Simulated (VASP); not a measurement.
# MnS (Fm-3m) in VASP: settings compared

The runs below take MnS through single point, with r2SCAN+D4, PBEsol.

Program: VASP 6.6.1. These are calculated values, not measurements. Logs are shortened: lines on timing, memory, paths and dates and some standing lists are left out, and cuts for length are marked.

## (1) The cell of the first run

It takes space group Fm-3m (No. 225, cubic). The conventional cell has a = 5.174 Å, b = 5.174 Å, c = 5.174 Å, α = 90.00°, β = 90.00°, γ = 90.00°. Mn (site symmetry m-3m) has 6 S at 2.59 Å within 3.4 Å. Within 3.4 Å of S (site symmetry m-3m) lie 6 Mn at 2.59 Å.

## (2) Single point, r2SCAN+D4, collinear spin, ferromagnetic start

File POSCAR:

```
MnS
1.0
    0.0000000000      2.5870196075      2.5870196075
    2.5870196075      0.0000000000      2.5870196075
    2.5870196075      2.5870196075      0.0000000000
Mn S
1 1
Direct
    0.0000000000      0.0000000000      0.0000000000
    0.5000000000      0.5000000000      0.5000000000
```

File INCAR.step1:

```
PREC = Accurate ; ENCUT = 520
ISMEAR = -1 ; SIGMA = 0.05
LREAL = False ; LASPH = True
NELM = 150 ; ISPIN = 2
MAGMOM = 4 0 ; LMAXMIX = 4
NBANDS = 20 ; GGA = PE
ALGO = Normal ; EDIFF = 1E-4
LWAVE = True ; LCHARG = False
```

File INCAR.step2:

```
PREC = Accurate ; ENCUT = 520
EDIFF = 1E-6 ; ISMEAR = -1
SIGMA = 0.05 ; LREAL = False
LASPH = True ; NELM = 150
ALGO = Normal ; ISIF = 2
LWAVE = False ; LCHARG = False
ISPIN = 2 ; MAGMOM = 4 0
LORBIT = 11 ; LMAXMIX = 4
METAGGA = R2SCAN ; LMIXTAU = True
IVDW = 13 ; VDW_S6 = 1.0
VDW_S8 = 0.6018749 ; VDW_A1 = 0.51559235
VDW_A2 = 5.77342911 ; NBANDS = 20
ISTART = 1
```

File KPOINTS:

```
Automatic mesh
0
Gamma
  9 9 9
```

Potentials or basis: VASP PAW PBE potentials, release 64 (Mn_pv, S).

On the command line:

```console
> cat potpaw_PBE.64/Mn_pv/POTCAR potpaw_PBE.64/S/POTCAR > POTCAR
> cp INCAR.step1 INCAR
> mpirun -np 1 vasp_std > vasp.out
> cp INCAR.step2 INCAR
> mpirun -np 1 vasp_std > vasp.out
```

OUTCAR:

```text
PREC = Accurate
   ENCUT = 520
   EDIFF = 1E-6
   ISMEAR = -1
   LREAL = False
   LASPH = True
   NELM = 150
   ISIF = 2
   ISPIN = 2
   LORBIT = 11
   METAGGA = R2SCAN
   IVDW = 13
   ISTART = 1

 ion  position               nearest neighbor table
   1  0.000  0.000  0.000-   2 2.59   2 2.59   2 2.59   2 2.59   2 2.59   2 2.59
   2  0.500  0.500  0.500-   1 2.59   1 2.59   1 2.59   1 2.59   1 2.59   1 2.59

  LATTYP: Found a face centered cubic cell.
 ALAT       =     5.1740392150

  Lattice vectors:

 A1 = (   0.0000000000,   2.5870196075,   2.5870196075)
 A2 = (   2.5870196075,   0.0000000000,   2.5870196075)
 A3 = (   2.5870196075,   2.5870196075,   0.0000000000)

Analysis of symmetry for initial positions (statically):
=====================================================================
 Subroutine PRICEL returns:
 Original cell was already a primitive cell.

 Routine SETGRP: Setting up the symmetry group for a
 face centered cubic supercell.

 Subroutine GETGRP returns: Found 48 space group operations
 (whereof 48 operations were pure point group operations)
 out of a pool of 48 trial point group operations.

The static configuration has the point symmetry O_h .

Analysis of symmetry for dynamics (positions and initial velocities):
=====================================================================
 Subroutine PRICEL returns:
 Original cell was already a primitive cell.

 Routine SETGRP: Setting up the symmetry group for a
 face centered cubic supercell.

 Subroutine GETGRP returns: Found 48 space group operations
 (whereof 48 operations were pure point group operations)
 out of a pool of 48 trial point group operations.

The dynamic configuration has the point symmetry O_h .

Analysis of structural, dynamic, and magnetic symmetry:
=====================================================================
 Subroutine PRICEL returns:
 Original cell was already a primitive cell.

 Routine SETGRP: Setting up the symmetry group for a
 face centered cubic supercell.

 Subroutine GETGRP returns: Found 48 space group operations
 (whereof 48 operations were pure point group operations)
 out of a pool of 48 trial point group operations.

The overall configuration has the point symmetry O_h .

 Subroutine INISYM returns: Found 48 space group operations
 (whereof 48 operations are pure point group operations),
 and found     1 'primitive' translations

----------------------------------------------------------------------------------------

                                     Primitive cell

  volume of cell :      34.6281

  direct lattice vectors                    reciprocal lattice vectors
     0.000000000  2.587019607  2.587019607    -0.193272598  0.193272598  0.193272598
     2.587019607  0.000000000  2.587019607     0.193272598 -0.193272598  0.193272598
     2.587019607  2.587019607  0.000000000     0.193272598  0.193272598 -0.193272598

  length of vectors
     3.658598215  3.658598215  3.658598215     0.334757959  0.334757959  0.334757959

  position of ions in fractional coordinates (direct lattice)
     0.000000000  0.000000000  0.000000000
     0.500000000  0.500000000  0.500000000

  ion indices of the primitive-cell ions
   primitive index   ion index
                 1           1
                 2           2

----------------------------------------------------------------------------------------

 KPOINTS: Automatic mesh

Automatic generation of k-mesh.
 Grid dimensions read from file:
 generate k-points for:    9    9    9

 Generating k-lattice:

  Cartesian coordinates                     Fractional coordinates (reciprocal lattice)
    -0.021474733  0.021474733  0.021474733     0.111111111  0.000000000  0.000000000
     0.021474733 -0.021474733  0.021474733     0.000000000  0.111111111  0.000000000
     0.021474733  0.021474733 -0.021474733     0.000000000  0.000000000  0.111111111

  Length of vectors
     0.037195329  0.037195329  0.037195329

  Shift w.r.t. Gamma in fractional coordinates (k-lattice)
     0.000000000  0.000000000  0.000000000

 Subroutine IBZKPT returns following result:
 ===========================================

 Found     35 irreducible k-points:

 Following reciprocal coordinates:
            Coordinates               Weight
  0.000000  0.000000  0.000000      1.000000
  0.111111  0.000000  0.000000      8.000000
  0.222222  0.000000  0.000000      8.000000
  0.333333  0.000000  0.000000      8.000000
  0.444444  0.000000  0.000000      8.000000
  0.111111  0.111111  0.000000      6.000000
[... 16 lines left out ...]
 -0.333333  0.333333  0.000000     12.000000
  0.444444  0.444444  0.000000      6.000000
 [... further k-points ...]
   k-points           NKPTS =     35   k-points in BZ     NKDIM =     35   number of bands    NBANDS=     20
   number of dos      NEDOS =    301   number of ions     NIONS =      2
   total plane-waves  NPLWV =  21952
   dimension x,y,z NGX =    28 NGY =   28 NGZ =   28
   dimension x,y,z NGXF=    56 NGYF=   56 NGZF=   56
   ions per type =               1   1
   NGX,Y,Z   is equivalent  to a cutoff of  12.72, 12.72, 12.72 a.u.
   NGXF,Y,Z  is equivalent  to a cutoff of  25.45, 25.45, 25.45 a.u.
 SYSTEM =  unknown system
   PREC   = accura    normal or accurate (medium, high low for compatibility)
   ISTART =      1    job   : 0-new  1-cont  2-samecut
   ICHARG =      0    charge: 1-file 2-atom 10-const
   ISPIN  =      2    spin polarized calculation?
   LNONCOLLINEAR =      F non collinear calculations
   LSORBIT =      F    spin-orbit coupling
   LASPH  =      T    aspherical Exc in radial PAW
   ENCUT  =  520.0 eV  38.22 Ry    6.18 a.u.   6.80  6.80  6.80*2*pi/ulx,y,z
   NELM   =    150;   NELMIN=  2; NELMDL=  0     # of ELM steps
   EDIFF  = 0.1E-05   stopping-criterion for ELM
   LREAL  =      F    real-space projection
   EDIFFG = 0.1E-04   stopping-criterion for IOM
   NSW    =      0    number of steps for IOM
   IBRION =     -1    ionic relax: 0-MD 1-quasi-New 2-CG
   NFREE  =      0    steps in history (QN), initial steepest desc. (CG)
   ISIF   =      2    stress and relaxation
   ISYM   =      2    0-nonsym 1-usesym 2-fastsym
   POTIM  = 0.5000    time-step for ionic-motion
   TEBEG  =    0.0;   TEEND  =   0.0 temperature during run
   PSTRESS=    0.0 pullay stress
   NELECT =      19.0000    total number of electrons
   NUPDOWN=      -1.0000    fix difference up-down
   EMIN   =  10.00;   EMAX   =-10.00  energy-range for DOS
   EFERMI =   0.00;   METHOD = LEGACY
   ISMEAR =    -1;   SIGMA  =   0.05  broadening in eV -4-tet -1-fermi 0-gaus
   EFERMI_NEDOS =   21; number of points for ismear=-14 and -15
   IALGO  =     38    algorithm
   IMIX   =      4    mixing-type and parameters
     AMIX     =   0.40;   BMIX     =  1.00
     AMIX_MAG =   1.60;   BMIX_MAG =  1.00
  volume/ion in A,a.u.               =      17.31       116.84
  Fermi-wavevector in a.u.,A,eV,Ry     =   1.340241  2.532689 24.439419  1.796247
  Thomas-Fermi vector in A             =   2.468570
   LORBIT       =     11    0 simple, 1 ext, 2 COOP (PROOUT), +10 PAW based schemes
   METAGGA = R2SCAN    functional components
   LHFCALC =     F    Hartree Fock is set to
   AEXX    =    0.0000 exact exchange contribution
   IVDW    =    13    specifies the selected vdW correction
   LEPSILON=     F    determine dielectric tensor
   LRPA    =     F    only Hartree local field effects (RPA)
 spin polarized calculation
  energy-cutoff  :      520.00
  volume of cell :       34.63
 maximum number of plane-waves:       944
   NGX = 13   NGY = 13   NGZ = 13

 number of electron      18.9999994 magnetization       4.9573813

 Free energy of the ion-electron system (eV)
  ---------------------------------------------------
  ext. energy  EPLUGINS =         0.00000000
  ---------------------------------------------------
  free energy    TOTEN  =       -24.87129419 eV

  energy without entropy =      -24.86791194  energy(sigma->0) =      -24.86960307

 E-fermi :   6.9428     XC(G=0): -11.3240

 val. band max:        6.9098977572   @ k =   0.4444   0.0000   0.0000
 cond. band min:       6.9707275716   @ k =  -0.4444   0.4444   0.0000
 fundamental gap:      0.0608298144
 Fermi energy:         6.9427694983

 spin component 1

 k-point     1 :       0.0000    0.0000    0.0000
  band No.  band energies     occupation
      1     -46.3643      1.00000
      2     -46.3643      1.00000
      3     -46.3642      1.00000
      4      -8.5219      1.00000
      5       2.8135      1.00000
      6       2.8135      1.00000
[... 12 lines left out ...]
     19      19.0867      0.00000
     20      19.7522      0.00000
[... 507 lines left out ...]
 k-point    24 :       0.4444    0.4444    0.0000
  band No.  band energies     occupation
      1     -46.3718      1.00000
      2     -46.3675      1.00000
      3     -46.3674      1.00000
      4      -7.0365      1.00000
      5       0.5348      1.00000
      6       2.3479      1.00000
[... 12 lines left out ...]
     19      22.2246      0.00000
     20      22.2246      0.00000

 [... further k-points ...]

 spin component 2

 k-point     1 :       0.0000    0.0000    0.0000
  band No.  band energies     occupation
      1     -40.1422      1.00000
      2     -40.1422      1.00000
      3     -40.1420      1.00000
      4      -8.1580      1.00000
      5       5.1345      1.00000
      6       5.1345      1.00000
[... 12 lines left out ...]
     19      20.5454      0.00000
     20      22.0787      0.00000
[... 507 lines left out ...]
 k-point    24 :       0.4444    0.4444    0.0000
  band No.  band energies     occupation
      1     -40.1536      1.00000
      2     -40.1471      1.00000
      3     -40.1469      1.00000
      4      -6.6256      1.00000
      5       1.0141      1.00000
      6       3.5168      1.00000
[... 12 lines left out ...]
     19      23.0364      0.00000
     20      23.0364      0.00000

 [... further k-points ...]

------------------------ aborting loop because EDIFF is reached ----------------------------------------

  DFT-D4 for vdW energy calculation

  Edisp (eV):   -0.29561

  FORCE on cell =-STRESS in cart. coord.  units (eV):
  Direction    XX          YY          ZZ          XY          YZ          ZX
  --------------------------------------------------------------------------------------
  -------------------------------------------------------------------------------------
  Total       0.17576     0.17576     0.17576     0.00000    -0.00000     0.00000
  in kB       8.13203     8.13203     8.13203     0.00000    -0.00000     0.00000
  external pressure =        8.13 kB  Pullay stress =        0.00 kB

 VOLUME and BASIS-vectors are now :
 -----------------------------------------------------------------------------
  energy-cutoff  :      520.00
  volume of cell :       34.63
      direct lattice vectors                 reciprocal lattice vectors
     0.000000000  2.587019607  2.587019607    -0.193272598  0.193272598  0.193272598
     2.587019607  0.000000000  2.587019607     0.193272598 -0.193272598  0.193272598
     2.587019607  2.587019607  0.000000000     0.193272598  0.193272598 -0.193272598

 POSITION                                       TOTAL-FORCE (eV/Angst)
 -----------------------------------------------------------------------------------
      0.00000      0.00000      0.00000         0.000000     -0.000000      0.000000
      2.58702      2.58702      2.58702        -0.000000      0.000000     -0.000000
 -----------------------------------------------------------------------------------
    total drift:                               -0.000000      0.000000      0.000000

  FREE ENERGIE OF THE ION-ELECTRON SYSTEM (eV)
  ---------------------------------------------------
  free  energy   TOTEN  =       -25.1669026256 eV

  energy  without entropy=      -25.1635203766  energy(sigma->0) =      -25.16521150

 total charge

# of ion       s       p       d       tot
------------------------------------------
    1        0.224   6.168   4.906  11.298
    2        1.311   2.485   0.000   3.796
--------------------------------------------------
tot          1.534   8.653   4.906  15.093

 magnetization (x)

# of ion       s       p       d       tot
------------------------------------------
    1        0.051   0.039   4.387   4.476
    2        0.030   0.109   0.000   0.139
--------------------------------------------------
tot          0.081   0.147   4.387   4.615
```

It took 2 min on 1 thread of Intel Xeon Platinum 8488C (Sapphire Rapids), shared host; peak memory 0.2 GiB.

What came out:

```yaml
Free_energy: -25.1669 eV
Pressure: 0.8 GPa
Net_moment: 4.96 μB per cell
Site_moments: Mn +4.48; S +0.14 μB
Valence_electrons_inside_the_program's_atomic_spheres: Mn 11.30; S 3.80
Dispersion_energy_per_atom: -0.148 eV
```

Caveat: the PAW data sets were made with another functional, which shifts forces and pressure a little; a cell with one magnetic atom can't hold antiferromagnetic order, which such compounds often take; semilocal functionals often make such compounds metallic where correlation or magnetic order opens a gap, which also shifts bond lengths. With open d or f shells a metallic result of r2SCAN can be an artefact of self-interaction; +U or a hybrid may open a gap.

[end of part 1 of 2]
